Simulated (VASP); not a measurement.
# CoSi2 in VASP: notebook

The runs below take CoSi2 through single point, with PBEsol.

Program: VASP 6.6.1. These are calculated values, not measurements. Logs are shortened: lines on timing, memory, paths and dates and some standing lists are left out, and cuts for length are marked.

### Step 1. The cell of the first run

The cell holds a slab with vacuum, 12 atoms: a = 3.757 Å, b = 5.313 Å, c = 22.635 Å, α = 90.00°, β = 90.00°, γ = 90.00°.

### Step 2. Single point, PBEsol

Contents of INCAR:

```
SYSTEM = CoSi2
PREC     = Accurate       ! precision mode
ENCUT    = 520            ! plane-wave cutoff, eV
EDIFF    = 1E-7           ! SCF threshold, eV
ISMEAR   = 0              ! smearing method
SIGMA    = 0.1            ! smearing width, eV
LREAL    = .FALSE.        ! projectors in reciprocal space
LASPH    = .TRUE.         ! aspherical terms in the spheres
NELM     = 80             ! most SCF steps
ALGO     = Normal         ! electronic algorithm
ISIF     = 2              ! what is computed and relaxed
LWAVE    = .FALSE.        ! write WAVECAR
LCHARG   = .FALSE.        ! write CHGCAR
LDIPOL   = .TRUE.       
IDIPOL   = 3            
DIPOL    = 0.5 0.5 0.500
GGA      = PS             ! functional
NBANDS   = 46             ! bands
```

Contents of KPOINTS:

```
Automatic mesh
0
G
  8 6 1
  0 0 0
```

Contents of POSCAR:

```
CoSi2
1.0
    3.7565103964      0.0000000000      0.0000000000
    0.0000000000      5.3125079497      0.0000000000
    0.0000000000      0.0000000000     22.6347655945
Co Si
4 8
Direct
    0.5000000000      0.5000000000      0.3755285189
    0.0000000000      0.0000000000      0.4585095063
    0.5000000000      0.5000000000      0.5407830771
    0.0000000000      0.0000000000      0.6252710870
    0.0000000000      0.7500000000      0.3755285189
    0.0000000000      0.2500000000      0.3755285189
    0.5000000000      0.2500000000      0.4585095063
    0.5000000000      0.7500000000      0.4585095063
    0.0000000000      0.7520075772      0.5425426702
    0.0000000000      0.2479924228      0.5425426702
    0.5000000000      0.2493189577      0.6222897271
    0.5000000000      0.7506810423      0.6222897271
```

Potentials or basis: VASP PAW PBE potentials, release 64 (Co, Si).

The run is started by

```bash
$ cat potpaw_PBE.64/Co/POTCAR potpaw_PBE.64/Si/POTCAR > POTCAR
$ mpirun -np 1 vasp_std > vasp.out
```

OUTCAR:

```text
SYSTEM = CoSi2
   PREC = Accurate
   ENCUT = 520
   EDIFF = 1E-7
   ISMEAR = 0
   LREAL = .FALSE.
   LASPH = .TRUE.
   NELM = 80
   ISIF = 2
   GGA = PS

 ion  position               nearest neighbor table
   1  0.500  0.500  0.376-   5 2.30   6 2.30   5 2.30   6 2.30   7 2.30   8 2.30
   2  0.000  0.000  0.459-   7 2.30   8 2.30   7 2.30   8 2.30   5 2.30   6 2.30   9 2.31  10 2.31

   3  0.500  0.500  0.541-  11 2.28  12 2.28   7 2.29   8 2.29   9 2.31  10 2.31   9 2.31  10 2.31

   4  0.000  0.000  0.625-   9 2.29  10 2.29  11 2.30  12 2.30  11 2.30  12 2.30
   5  0.000  0.750  0.376-   1 2.30   1 2.30   2 2.30   6 2.66   6 2.66   8 2.66   8 2.66
   6  0.000  0.250  0.376-   1 2.30   1 2.30   2 2.30   5 2.66   5 2.66   7 2.66   7 2.66
   7  0.500  0.250  0.459-   3 2.29   2 2.30   2 2.30   1 2.30   8 2.66   8 2.66   6 2.66   6 2.66
                            10 2.67  10 2.67
   8  0.500  0.750  0.459-   3 2.29   2 2.30   2 2.30   1 2.30   7 2.66   7 2.66   5 2.66   5 2.66
                             9 2.67   9 2.67
   9  0.000  0.752  0.543-   4 2.29   3 2.31   3 2.31   2 2.31  12 2.61  12 2.61  10 2.63   8 2.67
                             8 2.67  10 2.68
  10  0.000  0.248  0.543-   4 2.29   3 2.31   3 2.31   2 2.31  11 2.61  11 2.61   9 2.63   7 2.67
                             7 2.67   9 2.68
  11  0.500  0.249  0.622-   3 2.28   4 2.30   4 2.30  10 2.61  10 2.61  12 2.65  12 2.66
  12  0.500  0.751  0.622-   3 2.28   4 2.30   4 2.30   9 2.61   9 2.61  11 2.65  11 2.66

  LATTYP: Found a simple orthorhombic cell.
 ALAT       =     3.7565103964
 B/A-ratio  =     1.4142135624
 C/A-ratio  =     6.0254766275

  Lattice vectors:

 A1 = (   3.7565103964,   0.0000000000,   0.0000000000)
 A2 = (   0.0000000000,   5.3125079497,   0.0000000000)
 A3 = (   0.0000000000,   0.0000000000,  22.6347655945)

Analysis of symmetry for initial positions (statically):
=====================================================================
 Subroutine PRICEL returns:
 Original cell was already a primitive cell.

 Routine SETGRP: Setting up the symmetry group for a
 simple orthorhombic supercell.

 Subroutine GETGRP returns: Found  4 space group operations
 (whereof  4 operations were pure point group operations)
 out of a pool of  8 trial point group operations.

The static configuration has the point symmetry C_2v.

Analysis of symmetry for dynamics (positions and initial velocities):
=====================================================================
 Subroutine PRICEL returns:
 Original cell was already a primitive cell.

 Routine SETGRP: Setting up the symmetry group for a
 simple orthorhombic supercell.

 Subroutine GETGRP returns: Found  4 space group operations
 (whereof  4 operations were pure point group operations)
 out of a pool of  8 trial point group operations.

The dynamic configuration has the point symmetry C_2v.

 Subroutine INISYM returns: Found  4 space group operations
 (whereof  4 operations are pure point group operations),
 and found     1 'primitive' translations

----------------------------------------------------------------------------------------

                                     Primitive cell

  volume of cell :     451.7105

  direct lattice vectors                    reciprocal lattice vectors
     3.756510396  0.000000000  0.000000000     0.266204508  0.000000000  0.000000000
     0.000000000  5.312507950  0.000000000     0.000000000  0.188235012  0.000000000
     0.000000000  0.000000000 22.634765594     0.000000000  0.000000000  0.044179826

  length of vectors
     3.756510396  5.312507950 22.634765594     0.266204508  0.188235012  0.044179826

  position of ions in fractional coordinates (direct lattice)
     0.500000000  0.500000000  0.375528519
     0.000000000  0.000000000  0.458509506
     0.500000000  0.500000000  0.540783077
     0.000000000  0.000000000  0.625271087
     0.000000000  0.750000000  0.375528519
     0.000000000  0.250000000  0.375528519
     0.500000000  0.250000000  0.458509506
     0.500000000  0.750000000  0.458509506
     0.000000000  0.752007577  0.542542670
     0.000000000  0.247992423  0.542542670
     0.500000000  0.249318958  0.622289727
     0.500000000  0.750681042  0.622289727

  ion indices of the primitive-cell ions
   primitive index   ion index
                 1           1
                 2           2
                 3           3
                 4           4
                 5           5
                 6           6
                 7           7
                 8           8
                 9           9
                10          10
                11          11
                12          12

----------------------------------------------------------------------------------------

 KPOINTS: Automatic mesh

Automatic generation of k-mesh.
 Grid dimensions read from file:
 generate k-points for:    8    6    1

 Generating k-lattice:

  Cartesian coordinates                     Fractional coordinates (reciprocal lattice)
     0.033275563  0.000000000  0.000000000     0.125000000  0.000000000  0.000000000
     0.000000000  0.031372502  0.000000000     0.000000000  0.166666667  0.000000000
     0.000000000  0.000000000  0.044179826     0.000000000  0.000000000  1.000000000

  Length of vectors
     0.033275563  0.031372502  0.044179826

  Shift w.r.t. Gamma in fractional coordinates (k-lattice)
     0.000000000  0.000000000  0.000000000

 Subroutine IBZKPT returns following result:
 ===========================================

 Found     20 irreducible k-points:

 Following reciprocal coordinates:
            Coordinates               Weight
  0.000000  0.000000  0.000000      1.000000
  0.125000  0.000000  0.000000      2.000000
  0.250000  0.000000  0.000000      2.000000
  0.375000  0.000000  0.000000      2.000000
  0.500000  0.000000  0.000000      1.000000
  0.000000  0.166667  0.000000      2.000000
[... 12 lines left out ...]
  0.375000  0.500000  0.000000      2.000000
  0.500000  0.500000  0.000000      1.000000
   k-points           NKPTS =     20   k-points in BZ     NKDIM =     20   number of bands    NBANDS=     46
   number of dos      NEDOS =    301   number of ions     NIONS =     12
   total plane-waves  NPLWV = 188160
   dimension x,y,z NGX =    28 NGY =   40 NGZ =  168
   dimension x,y,z NGXF=    56 NGYF=   80 NGZF=  336
   ions per type =               4   8
   NGX,Y,Z   is equivalent  to a cutoff of  12.39, 12.52, 12.34 a.u.
   NGXF,Y,Z  is equivalent  to a cutoff of  24.78, 25.03, 24.68 a.u.
 SYSTEM =  CoSi2
   PREC   = accura    normal or accurate (medium, high low for compatibility)
   ISTART =      0    job   : 0-new  1-cont  2-samecut
   ICHARG =      2    charge: 1-file 2-atom 10-const
   ISPIN  =      1    spin polarized calculation?
   LNONCOLLINEAR =      F non collinear calculations
   LSORBIT =      F    spin-orbit coupling
   LASPH  =      T    aspherical Exc in radial PAW
   ENCUT  =  520.0 eV  38.22 Ry    6.18 a.u.   6.98  9.88 42.09*2*pi/ulx,y,z
   NELM   =     80;   NELMIN=  2; NELMDL= -5     # of ELM steps
   EDIFF  = 0.1E-06   stopping-criterion for ELM
   LREAL  =      F    real-space projection
   EDIFFG = 0.1E-05   stopping-criterion for IOM
   NSW    =      0    number of steps for IOM
   IBRION =     -1    ionic relax: 0-MD 1-quasi-New 2-CG
   NFREE  =      0    steps in history (QN), initial steepest desc. (CG)
   ISIF   =      2    stress and relaxation
   ISYM   =      2    0-nonsym 1-usesym 2-fastsym
   POTIM  = 0.5000    time-step for ionic-motion
   TEBEG  =    0.0;   TEEND  =   0.0 temperature during run
   PSTRESS=    0.0 pullay stress
   NELECT =      68.0000    total number of electrons
   NUPDOWN=      -1.0000    fix difference up-down
   EMIN   =  10.00;   EMAX   =-10.00  energy-range for DOS
   EFERMI =   0.00;   METHOD = LEGACY
   ISMEAR =     0;   SIGMA  =   0.10  broadening in eV -4-tet -1-fermi 0-gaus
   EFERMI_NEDOS =   21; number of points for ismear=-14 and -15
   IALGO  =     38    algorithm
   IMIX   =      4    mixing-type and parameters
     AMIX     =   0.40;   BMIX     =  1.00
     AMIX_MAG =   1.60;   BMIX_MAG =  1.00
  volume/ion in A,a.u.               =      37.64       254.02
  Fermi-wavevector in a.u.,A,eV,Ry     =   0.870879  1.645722 10.319066  0.758430
  Thomas-Fermi vector in A             =   1.989907
   LORBIT       =      0    0 simple, 1 ext, 2 COOP (PROOUT), +10 PAW based schemes
   GGA     = PS    functional components
   LHFCALC =     F    Hartree Fock is set to
   AEXX    =    0.0000 exact exchange contribution
   IVDW    =     0    specifies the selected vdW correction
   LEPSILON=     F    determine dielectric tensor
   LRPA    =     F    only Hartree local field effects (RPA)
 non-spin polarized calculation
 Gauss-broadening in eV      SIGMA  =   0.10
  energy-cutoff  :      520.00
  volume of cell :      451.71
 maximum number of plane-waves:     12222
 NGX is ok and might be reduce to    28
   NGX = 13   NGY = 19   NGZ = 85

 dipolmoment           0.000000      0.000000      0.014536 electrons x Angstroem

 number of electron      67.9999985 magnetization

 dipolmoment           0.000000      0.000000     -0.002283 electrons x Angstroem

 Free energy of the ion-electron system (eV)
  ---------------------------------------------------
  ext. energy  EPLUGINS =         0.00000000
  ---------------------------------------------------
  free energy    TOTEN  =       -78.95109364 eV

  energy without entropy =      -78.91315314  energy(sigma->0) =      -78.93212339

 E-fermi :   0.1219     XC(G=0):  -4.8351

 val. band max:        0.1115328632   @ k =   0.5000   0.3333   0.0000
 cond. band min:       0.1365030533   @ k =   0.1250   0.1667   0.0000
 fundamental gap:      0.0249701901
 Fermi energy:         0.1218930202

 k-point     1 :       0.0000    0.0000    0.0000
  band No.  band energies     occupation
      1     -12.6621      2.00000
      2     -11.1927      2.00000
      3      -8.9534      2.00000
      4      -8.5658      2.00000
      5      -7.3635      2.00000
      6      -6.9922      2.00000
[... 38 lines left out ...]
     45       4.2969      0.00000
     46       4.3769      0.00000

 k-point     2 :       0.1250    0.0000    0.0000
  band No.  band energies     occupation
      1     -12.5023      2.00000
      2     -11.0392      2.00000
      3      -8.8302      2.00000
      4      -8.4472      2.00000
      5      -7.2641      2.00000
      6      -7.0587      2.00000
[... 38 lines left out ...]
     45       4.4041      0.00000
     46       4.5164      0.00000

 k-point     3 :       0.2500    0.0000    0.0000
  band No.  band energies     occupation
      1     -12.0277      2.00000
      2     -10.5874      2.00000
      3      -8.5203      2.00000
      4      -8.0971      2.00000
      5      -7.7497      2.00000
      6      -6.9803      2.00000
[... 822 lines left out ...]
     45       4.2135      0.00000
     46       4.2167      0.00000

 k-point    20 :       0.5000    0.5000    0.0000
  band No.  band energies     occupation
      1      -9.3260      2.00000
      2      -9.2859      2.00000
      3      -8.8644      2.00000
      4      -8.8149      2.00000
      5      -7.9810      2.00000
      6      -7.9736      2.00000
[... 38 lines left out ...]
     45       3.8632      0.00000
     46       3.9760      0.00000

------------------------ aborting loop because EDIFF is reached ----------------------------------------

 vacuum level on the upper side and lower side of the slab       (xc-potential included)        -0.076        -0.055

  FORCE on cell =-STRESS in cart. coord.  units (eV):
  Direction    XX          YY          ZZ          XY          YZ          ZX
  --------------------------------------------------------------------------------------
  -------------------------------------------------------------------------------------
  Total       -5.8983379     -4.5118695     -0.8340751      0.0000000      0.0000000      0.0000000
  in kB      -20.9208846    -16.0032032     -2.9583910      0.0000000      0.0000000      0.0000000
  external PRESSURE =     -13.2941596 kB  Pullay stress =       0.0000000 kB

 VOLUME and BASIS-vectors are now :
 -----------------------------------------------------------------------------
  energy-cutoff  :      520.00
  volume of cell :      451.71
      direct lattice vectors                 reciprocal lattice vectors
     3.756510396  0.000000000  0.000000000     0.266204508  0.000000000  0.000000000
     0.000000000  5.312507950  0.000000000     0.000000000  0.188235012  0.000000000
     0.000000000  0.000000000 22.634765594     0.000000000  0.000000000  0.044179826

 POSITION                                       TOTAL-FORCE (eV/Angst)
 -----------------------------------------------------------------------------------
      1.87826      2.65625      8.50000        -0.000000      0.000000     -0.140114
      0.00000      0.00000     10.37826        -0.000000      0.000000      0.240033
      1.87826      2.65625     12.24050        -0.000000      0.000000     -0.020756
      0.00000      0.00000     14.15286        -0.000000      0.000000      0.034807
      0.00000      3.98438      8.50000        -0.000000      0.058284      0.322677
      0.00000      1.32813      8.50000        -0.000000     -0.058284      0.322677
      1.87826      1.32813     10.37826        -0.000000      0.054909     -0.381353
      1.87826      3.98438     10.37826        -0.000000     -0.054909     -0.381353
      0.00000      3.99505     12.28033         0.000000     -0.008755     -0.007045
      0.00000      1.31746     12.28033        -0.000000      0.008755     -0.007045
      1.87826      1.32451     14.08538        -0.000000      0.017201      0.008735
      1.87826      3.98800     14.08538        -0.000000     -0.017201      0.008735
 -----------------------------------------------------------------------------------
    total drift:                                0.000000     -0.000000     -0.000234

  FREE ENERGIE OF THE ION-ELECTRON SYSTEM (eV)
  ---------------------------------------------------
  free  energy   TOTEN  =       -78.9510936355 eV

  energy  without entropy=      -78.9131531350  energy(sigma->0) =      -78.93212339

 vacuum level on the upper side and lower side of the slab         5.072         5.094
```

It took 24 min on 1 thread of Intel Xeon 8259CL, shared host; peak memory 0.65 GiB.

What came out:

```yaml
Free_energy: -78.9511 eV
Largest_force: 0.385 eV/Å
Band_gap_on_the_k_mesh: zero (bands 34 and 35 overlap by 0.59 eV)
```

Forces in eV/Å, atoms in the order of the input:
```
Co   0.000  0.000 -0.140
Co   0.000  0.000  0.240
Co   0.000  0.000 -0.021
Co   0.000  0.000  0.035
Si   0.000  0.058  0.323
Si   0.000 -0.058  0.323
Si   0.000  0.055 -0.381
Si   0.000 -0.055 -0.381
Si   0.000 -0.009 -0.007
Si   0.000  0.009 -0.007
Si   0.000  0.017  0.009
Si   0.000 -0.017  0.009
```

Levels at points of the mesh, in eV from the Fermi level:
```tsv
k point	band 31	band 32	band 33	band 34	band 35	band 36	band 37	band 38
(0.00, 0.00, 0.00)	-1.04	-0.78	-0.29	0.36	1.39	1.62	2.08	2.63
(0.50, 0.00, 0.00)	-1.15	-1.08	-0.65	-0.64	0.22	0.23	0.99	1.04
(0.00, 0.50, 0.00)	-0.18	-0.17	0.19	0.27	0.29	0.36	0.98	0.99
(0.50, 0.50, 0.00)	-0.71	-0.68	-0.59	-0.41	-0.17	-0.13	1.60	1.64
```

Caveat: the PAW data sets were made with another functional, which shifts forces and pressure a little; the run has no spin polarisation.

### Step 3. Single point, PBEsol

Contents of INCAR:

```
PREC = Accurate
ENCUT = 520
EDIFF = 1E-6
ISMEAR = 0
SIGMA = 0.1
LREAL = F
LASPH = T
NELM = 60
ALGO = Normal
ISIF = 2
LWAVE = F
LCHARG = F
LDIPOL = T
IDIPOL = 3
DIPOL = 0.5 0.5 0.500
GGA = PS
NBANDS = 46
```

Contents of KPOINTS:

```
regular mesh
0
Gamma
  8 6 1
```

Contents of POSCAR:

```
CoSi2
1.0
    3.7565103784      0.0000000000      0.0000000000
    0.0000000000      5.3125079244      0.0000000000
    0.0000000000      0.0000000000     22.6347655676
Co Si
4 8
Direct
    0.5000000000      0.5000000000      0.3755285194
    0.0000000000      0.0000000000      0.4585095065
    0.5000000000      0.5000000000      0.5407830683
    0.0000000000      0.0000000000      0.6252711156
    0.0000000000      0.7500000000      0.3755285194
    0.0000000000      0.2500000000      0.3755285194
    0.5000000000      0.2500000000      0.4585095065
    0.5000000000      0.7500000000      0.4585095065
    0.0000000000      0.7520075684      0.5425426755
    0.0000000000      0.2479924316      0.5425426755
    0.5000000000      0.2493189668      0.6222897442
    0.5000000000      0.7506810332      0.6222897442
```

Potentials or basis: VASP PAW PBE potentials, release 64 (Co, Si).

The run is started by

```bash
$ cat potpaw_PBE.64/Co/POTCAR potpaw_PBE.64/Si/POTCAR > POTCAR
$ mpirun -np 1 vasp_std > vasp.out
```

It took 15 min on 1 thread of Intel Xeon Platinum 8259CL at 2.50GHz (Skylake/Cascade Lake), shared host; peak memory 0.65 GiB.

Results (log left out):

* Free energy: -78.9511 eV
* Largest force: 0.385 eV/Å
* Band gap on the k mesh: zero (bands 34 and 35 overlap by 0.59 eV)

Forces in eV/Å, atoms in the order of the input:
```
Co   0.000  0.000 -0.140
Co   0.000  0.000  0.240
Co   0.000  0.000 -0.021
Co   0.000  0.000  0.035
Si   0.000  0.058  0.323
Si   0.000 -0.058  0.323
Si   0.000  0.055 -0.381
Si   0.000 -0.055 -0.381
Si   0.000 -0.009 -0.007
Si   0.000  0.009 -0.007
Si   0.000  0.017  0.009
Si   0.000 -0.017  0.009
```

Levels at points of the mesh, in eV from the Fermi level:
| k point | band 31 | band 32 | band 33 | band 34 | band 35 | band 36 | band 37 | band 38 |
| --- | --- | --- | --- | --- | --- | --- | --- | --- |
| (0.00, 0.00, 0.00) | -1.04 | -0.78 | -0.29 | 0.36 | 1.39 | 1.62 | 2.08 | 2.63 |
| (0.50, 0.00, 0.00) | -1.15 | -1.08 | -0.65 | -0.64 | 0.22 | 0.23 | 0.99 | 1.04 |
| (0.00, 0.50, 0.00) | -0.18 | -0.17 | 0.19 | 0.27 | 0.29 | 0.36 | 0.98 | 0.99 |
| (0.50, 0.50, 0.00) | -0.71 | -0.68 | -0.59 | -0.41 | -0.17 | -0.13 | 1.60 | 1.64 |

Caveat: the PAW data sets were made with another functional, which shifts forces and pressure a little; the run has no spin polarisation.
